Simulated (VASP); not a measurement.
# Mn3CI (Pm-3m) in VASP: single point with PBE

Aim: the single point of Mn3CI with PBE.

Program: VASP 6.6.1. These are calculated values, not measurements. Logs are shortened: lines on timing, memory, paths and dates and some standing lists are left out, and cuts for length are marked.

## Step 1: The cell of the first run

It takes space group Pm-3m (No. 221, cubic). The conventional cell has a = 4.320 Å, b = 4.320 Å, c = 4.320 Å, α = 90.00°, β = 90.00°, γ = 90.00°. C (site symmetry m-3m) has 12 Mn at 3.06 Å and 8 I at 3.74 Å within 4.0 Å. Within 2.9 Å of I (site symmetry m-3m) lie 6 Mn at 2.16 Å. Within 2.9 Å of Mn (site symmetry 4/mmm) lie 2 I at 2.16 Å.

## Step 2: Single point, PBE

Contents of INCAR:

```
PREC = Accurate
ENCUT = 600
EDIFF = 1E-6
ISMEAR = -1
SIGMA = 0.1
LREAL = F
LASPH = T
NELM = 120
ALGO = Normal
ISIF = 2
LWAVE = F
LCHARG = T
GGA = PE
LELF = T
LVHAR = T
NBANDS = 33
GGA_COMPAT = F
```

Contents of KPOINTS:

```
regular mesh
0
Gamma
  8 8 8
```

Contents of POSCAR:

```
Mn3CI
1.0
    4.3204870000      0.0000000000      0.0000000000
    0.0000000000      4.3204870000      0.0000000000
    0.0000000000      0.0000000000      4.3204870000
C I Mn
1 1 3
Direct
    0.0000000000      0.0000000000      0.0000000000
    0.5000000000      0.5000000000      0.5000000000
    0.0000000000      0.5000000000      0.5000000000
    0.5000000000      0.0000000000      0.5000000000
    0.5000000000      0.5000000000      0.0000000000
```

Potentials or basis: VASP PAW PBE potentials, release 64 (C, I, Mn_pv).

On the command line:

```
$ cat potpaw_PBE.64/C/POTCAR potpaw_PBE.64/I/POTCAR potpaw_PBE.64/Mn_pv/POTCAR > POTCAR
$ mpirun -np 1 vasp_std > vasp.out
```

OUTCAR:

```text
PREC = Accurate
   ENCUT = 600
   EDIFF = 1E-6
   ISMEAR = -1
   LREAL = F
   LASPH = T
   NELM = 120
   ISIF = 2
   GGA = PE

 ion  position               nearest neighbor table
   1  0.000  0.000  0.000-
   2  0.500  0.500  0.500-   3 2.16   4 2.16   5 2.16   5 2.16   4 2.16   3 2.16
   3  0.000  0.500  0.500-   2 2.16   2 2.16   5 3.06   5 3.06   4 3.06   4 3.06   4 3.06   5 3.06
                             5 3.06   4 3.06
   4  0.500  0.000  0.500-   2 2.16   2 2.16   5 3.06   5 3.06   3 3.06   3 3.06   5 3.06   5 3.06
                             3 3.06   3 3.06
   5  0.500  0.500  0.000-   2 2.16   2 2.16   4 3.06   3 3.06   3 3.06   4 3.06   4 3.06   4 3.06
                             3 3.06   3 3.06

  LATTYP: Found a simple cubic cell.
 ALAT       =     4.3204870000

  Lattice vectors:

 A1 = (   4.3204870000,   0.0000000000,   0.0000000000)
 A2 = (   0.0000000000,   4.3204870000,   0.0000000000)
 A3 = (   0.0000000000,   0.0000000000,   4.3204870000)

Analysis of symmetry for initial positions (statically):
=====================================================================
 Subroutine PRICEL returns:
 Original cell was already a primitive cell.

 Routine SETGRP: Setting up the symmetry group for a
 simple cubic supercell.

 Subroutine GETGRP returns: Found 48 space group operations
 (whereof 48 operations were pure point group operations)
 out of a pool of 48 trial point group operations.

The static configuration has the point symmetry O_h .

Analysis of symmetry for dynamics (positions and initial velocities):
=====================================================================
 Subroutine PRICEL returns:
 Original cell was already a primitive cell.

 Routine SETGRP: Setting up the symmetry group for a
 simple cubic supercell.

 Subroutine GETGRP returns: Found 48 space group operations
 (whereof 48 operations were pure point group operations)
 out of a pool of 48 trial point group operations.

The dynamic configuration has the point symmetry O_h .

 Subroutine INISYM returns: Found 48 space group operations
 (whereof 48 operations are pure point group operations),
 and found     1 'primitive' translations

----------------------------------------------------------------------------------------

                                     Primitive cell

  volume of cell :      80.6488

  direct lattice vectors                    reciprocal lattice vectors
     4.320487000  0.000000000  0.000000000     0.231455389  0.000000000  0.000000000
     0.000000000  4.320487000  0.000000000     0.000000000  0.231455389  0.000000000
     0.000000000  0.000000000  4.320487000     0.000000000  0.000000000  0.231455389

  length of vectors
     4.320487000  4.320487000  4.320487000     0.231455389  0.231455389  0.231455389

  position of ions in fractional coordinates (direct lattice)
     0.000000000  0.000000000  0.000000000
     0.500000000  0.500000000  0.500000000
     0.000000000  0.500000000  0.500000000
     0.500000000  0.000000000  0.500000000
     0.500000000  0.500000000  0.000000000

  ion indices of the primitive-cell ions
   primitive index   ion index
                 1           1
                 2           2
                 3           3
                 4           4
                 5           5

----------------------------------------------------------------------------------------

 KPOINTS: regular mesh

Automatic generation of k-mesh.
 Grid dimensions read from file:
 generate k-points for:    8    8    8

 Generating k-lattice:

  Cartesian coordinates                     Fractional coordinates (reciprocal lattice)
     0.028931924  0.000000000  0.000000000     0.125000000  0.000000000  0.000000000
     0.000000000  0.028931924  0.000000000     0.000000000  0.125000000  0.000000000
     0.000000000  0.000000000  0.028931924     0.000000000  0.000000000  0.125000000

  Length of vectors
     0.028931924  0.028931924  0.028931924

  Shift w.r.t. Gamma in fractional coordinates (k-lattice)
     0.000000000  0.000000000  0.000000000

 Subroutine IBZKPT returns following result:
 ===========================================

 Found     35 irreducible k-points:

 Following reciprocal coordinates:
            Coordinates               Weight
  0.000000  0.000000  0.000000      1.000000
  0.125000  0.000000  0.000000      6.000000
  0.250000  0.000000  0.000000      6.000000
  0.375000  0.000000  0.000000      6.000000
  0.500000  0.000000  0.000000      3.000000
  0.125000  0.125000  0.000000     12.000000
[... 16 lines left out ...]
  0.375000  0.375000  0.125000     24.000000
  0.500000  0.375000  0.125000     24.000000
 [... further k-points ...]
   k-points           NKPTS =     35   k-points in BZ     NKDIM =     35   number of bands    NBANDS=     33
   number of dos      NEDOS =    301   number of ions     NIONS =      5
   total plane-waves  NPLWV =  46656
   dimension x,y,z NGX =    36 NGY =   36 NGZ =   36
   dimension x,y,z NGXF=    72 NGYF=   72 NGZF=   72
   ions per type =               1   1   3
   NGX,Y,Z   is equivalent  to a cutoff of  13.85, 13.85, 13.85 a.u.
   NGXF,Y,Z  is equivalent  to a cutoff of  27.70, 27.70, 27.70 a.u.
 SYSTEM =  unknown system
   PREC   = accura    normal or accurate (medium, high low for compatibility)
   ISTART =      0    job   : 0-new  1-cont  2-samecut
   ICHARG =      2    charge: 1-file 2-atom 10-const
   ISPIN  =      1    spin polarized calculation?
   LNONCOLLINEAR =      F non collinear calculations
   LSORBIT =      F    spin-orbit coupling
   LASPH  =      T    aspherical Exc in radial PAW
   ENCUT  =  600.0 eV  44.10 Ry    6.64 a.u.   8.63  8.63  8.63*2*pi/ulx,y,z
   NELM   =    120;   NELMIN=  2; NELMDL= -5     # of ELM steps
   EDIFF  = 0.1E-05   stopping-criterion for ELM
   LREAL  =      F    real-space projection
[... 7 lines left out ...]
   TEBEG  =    0.0;   TEEND  =   0.0 temperature during run
   PSTRESS=    0.0 pullay stress
   NELECT =      50.0000    total number of electrons
   NUPDOWN=      -1.0000    fix difference up-down
   EMIN   =  10.00;   EMAX   =-10.00  energy-range for DOS
   EFERMI =   0.00;   METHOD = LEGACY
   ISMEAR =    -1;   SIGMA  =   0.10  broadening in eV -4-tet -1-fermi 0-gaus
   EFERMI_NEDOS =   21; number of points for ismear=-14 and -15
   IALGO  =     38    algorithm
   IMIX   =      4    mixing-type and parameters
     AMIX     =   0.40;   BMIX     =  1.00
     AMIX_MAG =   1.60;   BMIX_MAG =  1.00
  volume/ion in A,a.u.               =      16.13       108.85
  Fermi-wavevector in a.u.,A,eV,Ry     =   1.395936  2.637936 26.512815  1.948637
  Thomas-Fermi vector in A             =   2.519339
   LORBIT       =      0    0 simple, 1 ext, 2 COOP (PROOUT), +10 PAW based schemes
   GGA     = PE    functional components
   LHFCALC =     F    Hartree Fock is set to
   AEXX    =    0.0000 exact exchange contribution
   IVDW    =     0    specifies the selected vdW correction
   LEPSILON=     F    determine dielectric tensor
   LRPA    =     F    only Hartree local field effects (RPA)
 non-spin polarized calculation
  energy-cutoff  :      600.00
  volume of cell :       80.65
 maximum number of plane-waves:      2730
 NGX is ok and might be reduce to    36
   NGX = 17   NGY = 17   NGZ = 17

 number of electron      49.9999974 magnetization

 Free energy of the ion-electron system (eV)
  ---------------------------------------------------
  ext. energy  EPLUGINS =         0.00000000
  ---------------------------------------------------
  free energy    TOTEN  =       -20.86599752 eV

  energy without entropy =      -20.53053653  energy(sigma->0) =      -20.69826702

 E-fermi :   7.1300     XC(G=0): -11.1798

 val. band max:        7.1274894664   @ k =   0.5000   0.3750   0.1250
 cond. band min:       7.1319142945   @ k =   0.3750   0.2500   0.0000
 fundamental gap:      0.0044248280
 Fermi energy:         7.1299921627

 k-point     1 :       0.0000    0.0000    0.0000
  band No.  band energies     occupation
      1     -40.7514      2.00000
      2     -40.7514      2.00000
      3     -40.7514      2.00000
      4     -40.4953      2.00000
      5     -40.4953      2.00000
      6     -40.4953      2.00000
[... 25 lines left out ...]
     32       7.7955      0.00257
     33      11.5537      0.00000

 k-point     2 :       0.1250    0.0000    0.0000
  band No.  band energies     occupation
      1     -40.7510      2.00000
      2     -40.7510      2.00000
      3     -40.7479      2.00000
      4     -40.4961      2.00000
      5     -40.4952      2.00000
      6     -40.4952      2.00000
[... 25 lines left out ...]
     32       7.7412      0.00442
     33      11.5936      0.00000

 k-point     3 :       0.2500    0.0000    0.0000
  band No.  band energies     occupation
      1     -40.7499      2.00000
      2     -40.7499      2.00000
      3     -40.7395      2.00000
      4     -40.4983      2.00000
      5     -40.4951      2.00000
      6     -40.4951      2.00000
[... 25 lines left out ...]
     32       8.1918      0.00005
     33      11.7176      0.00000

 k-point     4 :       0.3750    0.0000    0.0000
  band No.  band energies     occupation
      1     -40.7489      2.00000
      2     -40.7489      2.00000
      3     -40.7310      2.00000
      4     -40.5006      2.00000
      5     -40.4949      2.00000
      6     -40.4949      2.00000
[... 25 lines left out ...]
     32       8.5625      0.00000
     33      11.9219      0.00000

 k-point     5 :       0.5000    0.0000    0.0000
  band No.  band energies     occupation
      1     -40.7485      2.00000
      2     -40.7485      2.00000
      3     -40.7274      2.00000
      4     -40.5016      2.00000
      5     -40.4948      2.00000
      6     -40.4948      2.00000
[... 604 lines left out ...]
 k-point    22 :       0.5000    0.2500    0.1250
  band No.  band energies     occupation
      1     -40.7929      2.00000
      2     -40.7287      2.00000
      3     -40.6875      2.00000
      4     -40.5145      2.00000
      5     -40.5055      2.00000
      6     -40.5017      2.00000
[... 25 lines left out ...]
     32       9.2951      0.00000
     33      11.5402      0.00000

 k-point    23 :       0.3750    0.3750    0.1250
  band No.  band energies     occupation
      1     -40.8000      2.00000
      2     -40.7267      2.00000
      3     -40.6774      2.00000
      4     -40.5179      2.00000
      5     -40.5048      2.00000
      6     -40.5044      2.00000
[... 25 lines left out ...]
     32       9.3547      0.00000
     33      10.8573      0.00000

 k-point    24 :       0.5000    0.3750    0.1250
  band No.  band energies     occupation
      1     -40.8032      2.00000
      2     -40.7261      2.00000
      3     -40.6713      2.00000
      4     -40.5197      2.00000
      5     -40.5057      2.00000
      6     -40.5046      2.00000
[... 25 lines left out ...]
     32       9.4793      0.00000
     33      10.4439      0.00000

 [... further k-points ...]

------------------------ aborting loop because EDIFF is reached ----------------------------------------

  FORCE on cell =-STRESS in cart. coord.  units (eV):
  Direction    XX          YY          ZZ          XY          YZ          ZX
  --------------------------------------------------------------------------------------
  -------------------------------------------------------------------------------------
  Total       11.9879537     11.9879537     11.9879537      0.0000000      0.0000000     -0.0000000
  in kB      238.1538079    238.1538079    238.1538079      0.0000000      0.0000000     -0.0000000
  external PRESSURE =     238.1538079 kB  Pullay stress =       0.0000000 kB

 VOLUME and BASIS-vectors are now :
 -----------------------------------------------------------------------------
  energy-cutoff  :      600.00
  volume of cell :       80.65
      direct lattice vectors                 reciprocal lattice vectors
     4.320487000  0.000000000  0.000000000     0.231455389  0.000000000  0.000000000
     0.000000000  4.320487000  0.000000000     0.000000000  0.231455389  0.000000000
     0.000000000  0.000000000  4.320487000     0.000000000  0.000000000  0.231455389

 POSITION                                       TOTAL-FORCE (eV/Angst)
 -----------------------------------------------------------------------------------
      0.00000      0.00000      0.00000         0.000000      0.000000      0.000000
      2.16024      2.16024      2.16024         0.000000      0.000000      0.000000
      0.00000      2.16024      2.16024         0.000000      0.000000      0.000000
      2.16024      0.00000      2.16024         0.000000      0.000000      0.000000
      2.16024      2.16024      0.00000         0.000000      0.000000      0.000000
 -----------------------------------------------------------------------------------
    total drift:                                0.000000      0.000000      0.000000

  FREE ENERGIE OF THE ION-ELECTRON SYSTEM (eV)
  ---------------------------------------------------
  free  energy   TOTEN  =       -20.8659975150 eV

  energy  without entropy=      -20.5305365282  energy(sigma->0) =      -20.69826702
```

Run time: 4 min. Hardware: 1 thread of AMD EPYC 7R13, shared host; peak memory 0.24 GiB.

Results:

- Free energy: -20.8660 eV
- Pressure: 23.8 GPa
- Band gap on the k mesh: zero (bands 25 and 26 overlap by 0.28 eV)

Caveat: the cell stands under pressure; spin-orbit coupling is left out, which moves the levels of the heavy elements; the run has no spin polarisation. Spin polarisation is off, so any magnetic state and its effect on volume and gap are missing.
